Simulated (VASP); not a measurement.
# Al2O3 (R3m) in VASP: notebook

Al2O3 is run at these levels: LDA; tasks: single point.

All numbers are computed with VASP 6.6.1; they aren't measurements. Logs are shortened: lines on timing, memory, paths and dates and some standing lists are left out, and cuts for length are marked.

## Step 1: The cell of the first run

Symmetry: R3m, No. 160, trigonal system. The conventional cell has a = 2.976 Å, b = 2.976 Å, c = 17.155 Å, α = 90.00°, β = 90.00°, γ = 120.00°. Al (site symmetry 3m) has 6 O at 1.94 to 1.97 Å within 2.6 Å. Al (site symmetry 3m) has 5 O at 1.72 to 1.94 Å within 2.3 Å. Within 2.3 Å of O (site symmetry 3m) lie 3 Al at 1.72 Å. O (site symmetry 3m) has 4 Al at 1.91 to 1.97 Å and 6 O at 2.54 to 2.59 Å within 2.6 Å. O (site symmetry 3m) has 4 Al at 1.94 Å and 6 O at 2.54 to 2.57 Å within 2.6 Å.

## Step 2: Single point, LDA

Contents of INCAR:

```
SYSTEM = Al2O3
ALGO = Normal ; EDIFF = 1E-6
ENCUT = 600 ; GGA_COMPAT = .FALSE.
ISIF = 2 ; ISMEAR = 0
LASPH = .TRUE. ; LCHARG = .FALSE.
LREAL = .FALSE. ; LWAVE = .FALSE.
NBANDS = 20 ; NELM = 120
PREC = Accurate ; SIGMA = 0.01
```

Contents of KPOINTS:

```
k-points
0
G
  7 7 7
  0 0 0
```

Contents of POSCAR:

```
Al2O3
1.0
    1.4882273029      0.8592280591      5.7182479609
   -1.4882273029      0.8592280591      5.7182479609
    0.0000000000     -1.7184561182      5.7182479609
Al O
2 3
Direct
    0.8070600000      0.8070600000      0.8070600000
    0.3067400000      0.3067400000      0.3067400000
    0.9718300000      0.9718300000      0.9718300000
    0.4178800000      0.4178800000      0.4178800000
    0.1934900000      0.1934900000      0.1934900000
```

Potentials or basis: VASP PAW LDA potentials, release 64 (Al, O).

On the command line:

```sh
$ cat potpaw_LDA.64/Al/POTCAR potpaw_LDA.64/O/POTCAR > POTCAR
$ mpirun -np 1 vasp_std > vasp.out
```

OUTCAR:

```text
SYSTEM = Al2O3
   EDIFF = 1E-6
   ENCUT = 600
   ISIF = 2
   ISMEAR = 0
   LASPH = .TRUE.
   LREAL = .FALSE.
   NELM = 120
   PREC = Accurate

 ion  position               nearest neighbor table
   1  0.807  0.807  0.807-   5 1.94   5 1.94   5 1.94   4 1.97   4 1.97   4 1.97   2 3.33   2 3.33
                             2 3.33   2 3.34   2 3.34   2 3.34
   2  0.307  0.307  0.307-   3 1.72   3 1.72   3 1.72   4 1.91   5 1.94   1 3.33   1 3.33   1 3.33
                             1 3.34   1 3.34   1 3.34
   3  0.972  0.972  0.972-   2 1.72   2 1.72   2 1.72
   4  0.418  0.418  0.418-   2 1.91   1 1.97   1 1.97   1 1.97
   5  0.193  0.193  0.193-   2 1.94   1 1.94   1 1.94   1 1.94

  LATTYP: Found a trigonal (rhomboedric) cell.
 ALAT       =     5.9708837792
 COS(alpha) =     0.8757514596

  Lattice vectors:

 A1 = (   1.4882273029,   0.8592280591,   5.7182479609)
 A2 = (  -1.4882273029,   0.8592280591,   5.7182479609)
 A3 = (   0.0000000000,  -1.7184561182,   5.7182479609)

Analysis of symmetry for initial positions (statically):
=====================================================================
 Subroutine PRICEL returns:
 Original cell was already a primitive cell.

 Routine SETGRP: Setting up the symmetry group for a
 trigonal (rhombohedral) supercell.

 Subroutine GETGRP returns: Found  6 space group operations
 (whereof  6 operations were pure point group operations)
 out of a pool of 12 trial point group operations.

The static configuration has the point symmetry C_3v.

Analysis of symmetry for dynamics (positions and initial velocities):
=====================================================================
 Subroutine PRICEL returns:
 Original cell was already a primitive cell.

 Routine SETGRP: Setting up the symmetry group for a
 trigonal (rhombohedral) supercell.

 Subroutine GETGRP returns: Found  6 space group operations
 (whereof  6 operations were pure point group operations)
 out of a pool of 12 trial point group operations.

The dynamic configuration has the point symmetry C_3v.

 Subroutine INISYM returns: Found  6 space group operations
 (whereof  6 operations are pure point group operations),
 and found     1 'primitive' translations

----------------------------------------------------------------------------------------

                                     Primitive cell

  volume of cell :      43.8725

  direct lattice vectors                    reciprocal lattice vectors
     1.488227303  0.859228059  5.718247961     0.335970183  0.193972560  0.058292913
    -1.488227303  0.859228059  5.718247961    -0.335970183  0.193972560  0.058292913
     0.000000000 -1.718456118  5.718247961     0.000000000 -0.387945121  0.058292913

  length of vectors
     5.970883779  5.970883779  5.970883617     0.392300117  0.392300117  0.392300243

  position of ions in fractional coordinates (direct lattice)
     0.807060000  0.807060000  0.807060000
     0.306740000  0.306740000  0.306740000
     0.971830000  0.971830000  0.971830000
     0.417880000  0.417880000  0.417880000
     0.193490000  0.193490000  0.193490000

  ion indices of the primitive-cell ions
   primitive index   ion index
                 1           1
                 2           2
                 3           3
                 4           4
                 5           5

----------------------------------------------------------------------------------------

 KPOINTS: k-points

Automatic generation of k-mesh.
 Grid dimensions read from file:
 generate k-points for:    7    7    7

 Generating k-lattice:

  Cartesian coordinates                     Fractional coordinates (reciprocal lattice)
     0.047995740  0.027710366  0.008327559     0.142857143 -0.000000000  0.000000000
    -0.047995740  0.027710366  0.008327559    -0.000000000  0.142857143  0.000000000
     0.000000000 -0.055420732  0.008327559     0.000000000  0.000000000  0.142857143

  Length of vectors
     0.056042874  0.056042874  0.056042892

  Shift w.r.t. Gamma in fractional coordinates (k-lattice)
     0.000000000  0.000000000  0.000000000

 Subroutine IBZKPT returns following result:
 ===========================================

 Found     44 irreducible k-points:

 Following reciprocal coordinates:
            Coordinates               Weight
  0.000000  0.000000  0.000000      1.000000
  0.142857 -0.000000  0.000000      6.000000
  0.285714  0.000000  0.000000      6.000000
  0.428571 -0.000000 -0.000000      6.000000
  0.142857  0.142857  0.000000      6.000000
  0.285714  0.142857  0.000000     12.000000
[... 16 lines left out ...]
  0.285714  0.285714  0.142857      6.000000
  0.428571  0.285714  0.142857     12.000000
 [... further k-points ...]
   k-points           NKPTS =     44   k-points in BZ     NKDIM =     44   number of bands    NBANDS=     20
   number of dos      NEDOS =    301   number of ions     NIONS =      5
   total plane-waves  NPLWV = 110592
   dimension x,y,z NGX =    48 NGY =   48 NGZ =   48
   dimension x,y,z NGXF=    96 NGYF=   96 NGZF=   96
   ions per type =               2   3
   NGX,Y,Z   is equivalent  to a cutoff of  13.36, 13.36, 13.36 a.u.
   NGXF,Y,Z  is equivalent  to a cutoff of  26.73, 26.73, 26.73 a.u.
 SYSTEM =  Al2O3
   PREC   = accura    normal or accurate (medium, high low for compatibility)
   ISTART =      0    job   : 0-new  1-cont  2-samecut
   ICHARG =      2    charge: 1-file 2-atom 10-const
   ISPIN  =      1    spin polarized calculation?
   LNONCOLLINEAR =      F non collinear calculations
   LSORBIT =      F    spin-orbit coupling
   LASPH  =      T    aspherical Exc in radial PAW
   ENCUT  =  600.0 eV  44.10 Ry    6.64 a.u.  11.93 11.93 11.93*2*pi/ulx,y,z
   NELM   =    120;   NELMIN=  2; NELMDL= -5     # of ELM steps
   EDIFF  = 0.1E-05   stopping-criterion for ELM
   LREAL  =      F    real-space projection
   EDIFFG = 0.1E-04   stopping-criterion for IOM
   NSW    =      0    number of steps for IOM
   IBRION =     -1    ionic relax: 0-MD 1-quasi-New 2-CG
   NFREE  =      0    steps in history (QN), initial steepest desc. (CG)
   ISIF   =      2    stress and relaxation
   ISYM   =      2    0-nonsym 1-usesym 2-fastsym
   POTIM  = 0.5000    time-step for ionic-motion
   TEBEG  =    0.0;   TEEND  =   0.0 temperature during run
   PSTRESS=    0.0 pullay stress
   NELECT =      24.0000    total number of electrons
   NUPDOWN=      -1.0000    fix difference up-down
   EMIN   =  10.00;   EMAX   =-10.00  energy-range for DOS
   EFERMI =   0.00;   METHOD = LEGACY
   ISMEAR =     0;   SIGMA  =   0.01  broadening in eV -4-tet -1-fermi 0-gaus
   EFERMI_NEDOS =   21; number of points for ismear=-14 and -15
   IALGO  =     38    algorithm
   IMIX   =      4    mixing-type and parameters
     AMIX     =   0.40;   BMIX     =  1.00
     AMIX_MAG =   1.60;   BMIX_MAG =  1.00
  volume/ion in A,a.u.               =       8.77        59.21
  Fermi-wavevector in a.u.,A,eV,Ry     =   1.338899  2.530153 24.390504  1.792651
  Thomas-Fermi vector in A             =   2.467334
   LORBIT       =      0    0 simple, 1 ext, 2 COOP (PROOUT), +10 PAW based schemes
   GGA     = CA    functional components
   LHFCALC =     F    Hartree Fock is set to
   AEXX    =    0.0000 exact exchange contribution
   IVDW    =     0    specifies the selected vdW correction
   LEPSILON=     F    determine dielectric tensor
   LRPA    =     F    only Hartree local field effects (RPA)
 non-spin polarized calculation
 Gauss-broadening in eV      SIGMA  =   0.01
  energy-cutoff  :      600.00
  volume of cell :       43.87
 maximum number of plane-waves:      1480
   NGX = 23   NGY = 23   NGZ = 23

 number of electron      24.0000000 magnetization

 Free energy of the ion-electron system (eV)
  ---------------------------------------------------
  ext. energy  EPLUGINS =         0.00000000
  ---------------------------------------------------
  free energy    TOTEN  =       -40.96947401 eV

  energy without entropy =      -40.96947401  energy(sigma->0) =      -40.96947401

 E-fermi :   6.4701     XC(G=0): -11.9608

 val. band max:        6.3216328867   @ k =   0.0000   0.0000   0.0000
 cond. band min:      10.7683806536   @ k =   0.0000   0.0000   0.0000
 fundamental gap:      4.4467477668
 Fermi energy:         6.4701295039

 k-point     1 :       0.0000    0.0000    0.0000
  band No.  band energies     occupation
      1     -13.4870      2.00000
      2     -11.6288      2.00000
      3     -10.4340      2.00000
      4       1.1567      2.00000
      5       1.7054      2.00000
      6       2.3414      2.00000
[... 12 lines left out ...]
     19      20.2451      0.00000
     20      20.2451      0.00000

 k-point     2 :       0.1429   -0.0000    0.0000
  band No.  band energies     occupation
      1     -13.2619      2.00000
      2     -11.5064      2.00000
      3     -10.3406      2.00000
      4       0.6330      2.00000
      5       1.5011      2.00000
      6       2.2137      2.00000
[... 12 lines left out ...]
     19      20.0859      0.00000
     20      20.8055      0.00000

 k-point     3 :       0.2857    0.0000    0.0000
  band No.  band energies     occupation
      1     -12.6823      2.00000
      2     -11.1950      2.00000
      3     -10.1873      2.00000
      4      -0.4129      2.00000
      5       0.8759      2.00000
      6       1.8804      2.00000
[... 12 lines left out ...]
     19      20.3263      0.00000
     20      20.9394      0.00000

 k-point     4 :       0.4286   -0.0000   -0.0000
  band No.  band energies     occupation
      1     -12.1010      2.00000
      2     -10.8515      2.00000
      3     -10.2177      2.00000
      4      -1.2266      2.00000
      5       0.3915      2.00000
      6       1.0820      2.00000
[... 429 lines left out ...]
 k-point    23 :       0.2857    0.2857    0.1429
  band No.  band energies     occupation
      1     -13.1656      2.00000
      2     -11.8039      2.00000
      3     -10.1126      2.00000
      4       0.4452      2.00000
      5       1.4959      2.00000
      6       2.1884      2.00000
[... 12 lines left out ...]
     19      20.3255      0.00000
     20      20.7978      0.00000

 k-point    24 :       0.4286    0.2857    0.1429
  band No.  band energies     occupation
      1     -12.7565      2.00000
      2     -11.5630      2.00000
      3     -10.0336      2.00000
      4       0.1906      2.00000
      5       0.9720      2.00000
      6       1.7129      2.00000
[... 12 lines left out ...]
     19      20.3573      0.00000
     20      20.5658      0.00000

 [... further k-points ...]

------------------------ aborting loop because EDIFF is reached ----------------------------------------

  FORCE on cell =-STRESS in cart. coord.  units (eV):
  Direction    XX          YY          ZZ          XY          YZ          ZX
  --------------------------------------------------------------------------------------
  -------------------------------------------------------------------------------------
  Total        0.9676684      0.9676676      0.2688757      0.0000000     -0.0000000      0.0000000
  in kB       35.3382636     35.3382328      9.8190671      0.0000000     -0.0000000      0.0000000
  external PRESSURE =      26.8318545 kB  Pullay stress =       0.0000000 kB

 VOLUME and BASIS-vectors are now :
 -----------------------------------------------------------------------------
  energy-cutoff  :      600.00
  volume of cell :       43.87
      direct lattice vectors                 reciprocal lattice vectors
     1.488227303  0.859228059  5.718247961     0.335970183  0.193972560  0.058292913
    -1.488227303  0.859228059  5.718247961    -0.335970183  0.193972560  0.058292913
     0.000000000 -1.718456118  5.718247961     0.000000000 -0.387945121  0.058292913

 POSITION                                       TOTAL-FORCE (eV/Angst)
 -----------------------------------------------------------------------------------
      0.00000      0.00000     13.84491         0.000000     -0.000000     -0.028391
      0.00000      0.00000      5.26205         0.000000      0.000000     -0.006862
      0.00000      0.00000     16.67149         0.000000      0.000000     -0.006615
      0.00000      0.00000      7.16862         0.000000      0.000000     -0.033306
      0.00000      0.00000      3.31927         0.000000      0.000000      0.075174
 -----------------------------------------------------------------------------------
    total drift:                               -0.000000     -0.000051     -0.000030

  FREE ENERGIE OF THE ION-ELECTRON SYSTEM (eV)
  ---------------------------------------------------
  free  energy   TOTEN  =       -40.9694740099 eV

  energy  without entropy=      -40.9694740099  energy(sigma->0) =      -40.96947401
```

It took 3.6 min on 1 thread of Intel Xeon 8259CL, shared host; peak memory 0.25 GiB.

Results:

```yaml
Free_energy: -40.9695 eV
Pressure: 2.7 GPa
Largest_force: 0.075 eV/Å
Band_gap_on_the_k_mesh: 4.45 eV
```

Forces on the atoms (eV/Å):
```
Al   0.000  0.000 -0.028
Al   0.000  0.000 -0.007
O    0.000  0.000 -0.007
O    0.000  0.000 -0.033
O    0.000  0.000  0.075
```

Stress tensor (GPa, compression positive):
```
3.53 0.00 0.00
0.00 3.53 0.00
0.00 0.00 0.98
```

Caveat: an odd mesh through Γ misses points on the zone boundary, where band edges can lie.

(Continued in part 2 of 2.)
